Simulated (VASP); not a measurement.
# C in VASP: single point with PBE+D3(BJ)

Aim: the single point of C with PBE+D3(BJ).

Program: VASP 6.6.1. These are calculated values, not measurements. Logs are shortened: lines on timing, memory, paths and dates and some standing lists are left out, and cuts for length are marked.

**1. The cell of the first run**

The cell holds a slab with vacuum, 4 atoms: a = 2.466 Å, b = 2.466 Å, c = 17.500 Å, α = 90.00°, β = 90.00°, γ = 120.00°.

**2. Single point, PBE+D3(BJ)**

File INCAR:

```
SYSTEM = C
  ALGO = Normal
  DIPOL = 0.5 0.5 0.345
  EDIFF = 1E-6
  ENCUT = 520
  GGA = PE
  IDIPOL = 3
  ISIF = 2
  ISMEAR = 0
  IVDW = 12
  LASPH = .True.
  LCHARG = .False.
  LDIPOL = .True.
  LREAL = .False.
  LWAVE = .False.
  NBANDS = 16
  NELM = 60
  PREC = Accurate
  SIGMA = 0.1
```

File KPOINTS:

```
k-points
0
Gamma
  15 15 1
  0 0 0
```

File POSCAR:

```
C
1.0
    2.4657189589      0.0000000000      0.0000000000
   -1.2328594795      2.1353752570      0.0000000000
    0.0000000000      0.0000000000     17.5000000000
C
4
Direct
    0.3333333333      0.6666666667      0.2571428571
    0.6666666667      0.3333333333      0.2571428571
    0.3333333333      0.6666666667      0.4320000000
    0.6666666667      0.3333333333      0.4320000000
```

Potentials or basis: VASP PAW PBE potentials, release 64 (C).

On the command line:

```console
$ cat potpaw_PBE.64/C/POTCAR > POTCAR
$ mpirun -np 1 vasp_std > vasp.out
```

OUTCAR:

```text
SYSTEM = C
   EDIFF = 1E-6
   ENCUT = 520
   GGA = PE
   ISIF = 2
   ISMEAR = 0
   IVDW = 12
   LASPH = .True.
   LREAL = .False.
   NELM = 60
   PREC = Accurate
 IVDW          = 12

 ion  position               nearest neighbor table
   1  0.333  0.667  0.257-   2 1.42   2 1.42   2 1.42
   2  0.667  0.333  0.257-   1 1.42   1 1.42   1 1.42
   3  0.333  0.667  0.432-   4 1.42   4 1.42   4 1.42
   4  0.667  0.333  0.432-   3 1.42   3 1.42   3 1.42

  LATTYP: Found a hexagonal cell.
 ALAT       =     2.4657189589
 C/A-ratio  =     7.0973214270

  Lattice vectors:

 A1 = (   2.4657189589,   0.0000000000,   0.0000000000)
 A2 = (  -1.2328594795,   2.1353752570,   0.0000000000)
 A3 = (   0.0000000000,   0.0000000000,  17.5000000000)

Analysis of symmetry for initial positions (statically):
=====================================================================
 Subroutine PRICEL returns:
 Original cell was already a primitive cell.

 Routine SETGRP: Setting up the symmetry group for a
 hexagonal supercell.

 Subroutine GETGRP returns: Found 24 space group operations
 (whereof 12 operations were pure point group operations)
 out of a pool of 24 trial point group operations.

The static configuration has the point symmetry C_6v.
 The point group associated with its full space group is D_6h.

Analysis of symmetry for dynamics (positions and initial velocities):
=====================================================================
 Subroutine PRICEL returns:
 Original cell was already a primitive cell.

 Routine SETGRP: Setting up the symmetry group for a
 hexagonal supercell.

 Subroutine GETGRP returns: Found 24 space group operations
 (whereof 12 operations were pure point group operations)
 out of a pool of 24 trial point group operations.

The dynamic configuration has the point symmetry C_6v.
 The point group associated with its full space group is D_6h.

 Subroutine INISYM returns: Found 24 space group operations
 (whereof 12 operations are pure point group operations),
 and found     1 'primitive' translations

----------------------------------------------------------------------------------------

                                     Primitive cell

  volume of cell :      92.1416

  direct lattice vectors                    reciprocal lattice vectors
     2.465718959  0.000000000  0.000000000     0.405561224  0.234150882  0.000000000
    -1.232859480  2.135375257  0.000000000     0.000000000  0.468301764  0.000000000
     0.000000000  0.000000000 17.500000000     0.000000000  0.000000000  0.057142857

  length of vectors
     2.465718959  2.465718959 17.500000000     0.468301764  0.468301764  0.057142857

  position of ions in fractional coordinates (direct lattice)
     0.333333333  0.666666667  0.257142857
     0.666666667  0.333333333  0.257142857
     0.333333333  0.666666667  0.432000000
     0.666666667  0.333333333  0.432000000

  ion indices of the primitive-cell ions
   primitive index   ion index
                 1           1
                 2           2
                 3           3
                 4           4

----------------------------------------------------------------------------------------

 KPOINTS: k-points

Automatic generation of k-mesh.
 Grid dimensions read from file:
 generate k-points for:   15   15    1

 Generating k-lattice:

  Cartesian coordinates                     Fractional coordinates (reciprocal lattice)
     0.027037415  0.015610059  0.000000000     0.066666667  0.000000000  0.000000000
     0.000000000  0.031220118  0.000000000     0.000000000  0.066666667  0.000000000
     0.000000000  0.000000000  0.057142857     0.000000000  0.000000000  1.000000000

  Length of vectors
     0.031220118  0.031220118  0.057142857

  Shift w.r.t. Gamma in fractional coordinates (k-lattice)
     0.000000000  0.000000000  0.000000000

 Subroutine IBZKPT returns following result:
 ===========================================

 Found     27 irreducible k-points:

 Following reciprocal coordinates:
            Coordinates               Weight
  0.000000  0.000000  0.000000      1.000000
  0.066667  0.000000  0.000000      6.000000
  0.133333 -0.000000  0.000000      6.000000
  0.200000 -0.000000  0.000000      6.000000
  0.266667 -0.000000  0.000000      6.000000
  0.333333  0.000000  0.000000      6.000000
[... 16 lines left out ...]
  0.333333  0.200000  0.000000     12.000000
  0.400000  0.200000  0.000000      6.000000
 [... further k-points ...]
   k-points           NKPTS =     27   k-points in BZ     NKDIM =     27   number of bands    NBANDS=     16
   number of dos      NEDOS =    301   number of ions     NIONS =      4
   total plane-waves  NPLWV =  45360
   dimension x,y,z NGX =    18 NGY =   18 NGZ =  140
   dimension x,y,z NGXF=    36 NGYF=   36 NGZF=  280
   ions per type =               4
   NGX,Y,Z   is equivalent  to a cutoff of  12.14, 12.14, 13.30 a.u.
   NGXF,Y,Z  is equivalent  to a cutoff of  24.27, 24.27, 26.60 a.u.
 SYSTEM =  C
   PREC   = accura    normal or accurate (medium, high low for compatibility)
   ISTART =      0    job   : 0-new  1-cont  2-samecut
   ICHARG =      2    charge: 1-file 2-atom 10-const
   ISPIN  =      1    spin polarized calculation?
   LNONCOLLINEAR =      F non collinear calculations
   LSORBIT =      F    spin-orbit coupling
   LASPH  =      T    aspherical Exc in radial PAW
   ENCUT  =  520.0 eV  38.22 Ry    6.18 a.u.   4.58  4.58 32.54*2*pi/ulx,y,z
   NELM   =     60;   NELMIN=  2; NELMDL= -5     # of ELM steps
   EDIFF  = 0.1E-05   stopping-criterion for ELM
   LREAL  =      F    real-space projection
[... 7 lines left out ...]
   TEBEG  =    0.0;   TEEND  =   0.0 temperature during run
   PSTRESS=    0.0 pullay stress
   NELECT =      16.0000    total number of electrons
   NUPDOWN=      -1.0000    fix difference up-down
   EMIN   =  10.00;   EMAX   =-10.00  energy-range for DOS
   EFERMI =   0.00;   METHOD = LEGACY
   ISMEAR =     0;   SIGMA  =   0.10  broadening in eV -4-tet -1-fermi 0-gaus
   EFERMI_NEDOS =   21; number of points for ismear=-14 and -15
   IALGO  =     38    algorithm
   IMIX   =      4    mixing-type and parameters
     AMIX     =   0.40;   BMIX     =  1.00
     AMIX_MAG =   1.60;   BMIX_MAG =  1.00
  volume/ion in A,a.u.               =      23.04       155.45
  Fermi-wavevector in a.u.,A,eV,Ry     =   0.913334  1.725951 11.349690  0.834179
  Thomas-Fermi vector in A             =   2.037833
   LORBIT       =      0    0 simple, 1 ext, 2 COOP (PROOUT), +10 PAW based schemes
   GGA     = PE    functional components
   LHFCALC =     F    Hartree Fock is set to
   AEXX    =    0.0000 exact exchange contribution
   IVDW    =    12    specifies the selected vdW correction
   LEPSILON=     F    determine dielectric tensor
   LRPA    =     F    only Hartree local field effects (RPA)
 non-spin polarized calculation
 Gauss-broadening in eV      SIGMA  =   0.10
  energy-cutoff  :      520.00
  volume of cell :       92.14
 maximum number of plane-waves:      2521
   NGX =  9   NGY =  9   NGZ = 65

 dipolmoment           0.000000      0.000000      0.000277 electrons x Angstroem

 number of electron      15.9999998 magnetization

 dipolmoment           0.000000      0.000000     -0.000001 electrons x Angstroem

 Free energy of the ion-electron system (eV)
  ---------------------------------------------------
  ext. energy  EPLUGINS =         0.00000000
  ---------------------------------------------------
  free energy    TOTEN  =       -36.75056816 eV

  energy without entropy =      -36.75056816  energy(sigma->0) =      -36.75056816

 E-fermi :  -0.9308     XC(G=0):  -4.3672

 val. band max:       -1.3578202798   @ k =   0.3333   0.2667   0.0000
 cond. band min:      -0.3767067589   @ k =   0.3333   0.2667   0.0000
 fundamental gap:      0.9811135209
 Fermi energy:        -0.9307763820

 k-point     1 :       0.0000    0.0000    0.0000
  band No.  band energies     occupation
      1     -20.5403      2.00000
      2     -20.2383      2.00000
      3      -9.2136      2.00000
      4      -7.6930      2.00000
      5      -3.9152      2.00000
      6      -3.9152      2.00000
[... 8 lines left out ...]
     15       7.3982      0.00000
     16       7.5108      0.00000

 k-point     2 :       0.0667    0.0000    0.0000
  band No.  band energies     occupation
      1     -20.4343      2.00000
      2     -20.1340      2.00000
      3      -9.0865      2.00000
      4      -7.5704      2.00000
      5      -4.3445      2.00000
      6      -4.2900      2.00000
[... 8 lines left out ...]
     15       7.5673      0.00000
     16       7.8504      0.00000

 k-point     3 :       0.1333   -0.0000    0.0000
  band No.  band energies     occupation
      1     -20.1171      2.00000
      2     -19.8217      2.00000
      3      -8.7069      2.00000
      4      -7.2047      2.00000
      5      -5.4837      2.00000
      6      -5.4088      2.00000
[... 8 lines left out ...]
     15       7.6041      0.00000
     16       8.8722      0.00000

 k-point     4 :       0.2000   -0.0000    0.0000
  band No.  band energies     occupation
      1     -19.5911      2.00000
      2     -19.3037      2.00000
      3      -8.0817      2.00000
      4      -7.0445      2.00000
      5      -6.9450      2.00000
      6      -6.6029      2.00000
[... 8 lines left out ...]
     15       7.4893      0.00000
     16       7.6571      0.00000
[... 324 lines left out ...]
 k-point    22 :       0.2667    0.2000    0.0000
  band No.  band energies     occupation
      1     -16.7279      2.00000
      2     -16.4826      2.00000
      3     -11.1623      2.00000
      4     -11.0029      2.00000
      5      -9.1981      2.00000
      6      -9.0836      2.00000
[... 8 lines left out ...]
     15      10.2424      0.00000
     16      10.3809      0.00000

 k-point    23 :       0.3333    0.2000    0.0000
  band No.  band energies     occupation
      1     -15.5762      2.00000
      2     -15.3463      2.00000
      3     -12.5963      2.00000
      4     -12.4172      2.00000
      5      -9.6271      2.00000
      6      -9.5077      2.00000
[... 8 lines left out ...]
     15      10.2562      0.00000
     16      11.0350      0.00000

 k-point    24 :       0.4000    0.2000    0.0000
  band No.  band energies     occupation
      1     -14.6455      2.00000
      2     -14.4225      2.00000
      3     -13.6370      2.00000
      4     -13.4495      2.00000
      5      -9.7606      2.00000
      6      -9.6398      2.00000
[... 8 lines left out ...]
     15      11.1138      0.00000
     16      11.3951      0.00000

 [... further k-points ...]

------------------------ aborting loop because EDIFF is reached ----------------------------------------

 vacuum level on the upper side and lower side of the slab       (xc-potential included)        -0.156        -0.155

 Edisp (eV)   -0.50967

 E8    (eV) :    -0.1539

  FORCE on cell =-STRESS in cart. coord.  units (eV):
  Direction    XX          YY          ZZ          XY          YZ          ZX
  --------------------------------------------------------------------------------------
  -------------------------------------------------------------------------------------
  Total      -0.07374    -0.07374     1.29936     0.00000    -0.00000     0.00000
  in kB      -1.28216    -1.28216    22.59358     0.00000    -0.00000     0.00000
  external pressure =        6.68 kB  Pullay stress =        0.00 kB

 VOLUME and BASIS-vectors are now :
 -----------------------------------------------------------------------------
  energy-cutoff  :      520.00
  volume of cell :       92.14
      direct lattice vectors                 reciprocal lattice vectors
     2.465718959  0.000000000  0.000000000     0.405561224  0.234150882  0.000000000
    -1.232859480  2.135375257  0.000000000     0.000000000  0.468301764  0.000000000
     0.000000000  0.000000000 17.500000000     0.000000000  0.000000000  0.057142857

 POSITION                                       TOTAL-FORCE (eV/Angst)
 -----------------------------------------------------------------------------------
     -0.00000      1.42358      4.50000         0.000000      0.000000     -0.216444
      1.23286      0.71179      4.50000        -0.000000     -0.000000     -0.216444
     -0.00000      1.42358      7.56000         0.000000      0.000000      0.216444
      1.23286      0.71179      7.56000        -0.000000      0.000000      0.216444
 -----------------------------------------------------------------------------------
    total drift:                               -0.000000     -0.000000     -0.000030

  FREE ENERGIE OF THE ION-ELECTRON SYSTEM (eV)
  ---------------------------------------------------
  free  energy   TOTEN  =       -37.2602371123 eV

  energy  without entropy=      -37.2602371123  energy(sigma->0) =      -37.26023711

 vacuum level on the upper side and lower side of the slab         3.361         3.361
```

It took 29 s on 1 thread of Intel Xeon 6975P-C (Granite Rapids), shared host; peak memory 0.2 GiB.

Results:

```
Free energy                : -37.2602 eV
Largest force              : 0.216 eV/Å
Dispersion energy per atom : -0.127 eV
```

Forces on the atoms (eV/Å):
```
C    0.000  0.000 -0.216
C    0.000  0.000 -0.216
C    0.000  0.000  0.216
C    0.000  0.000  0.216
```
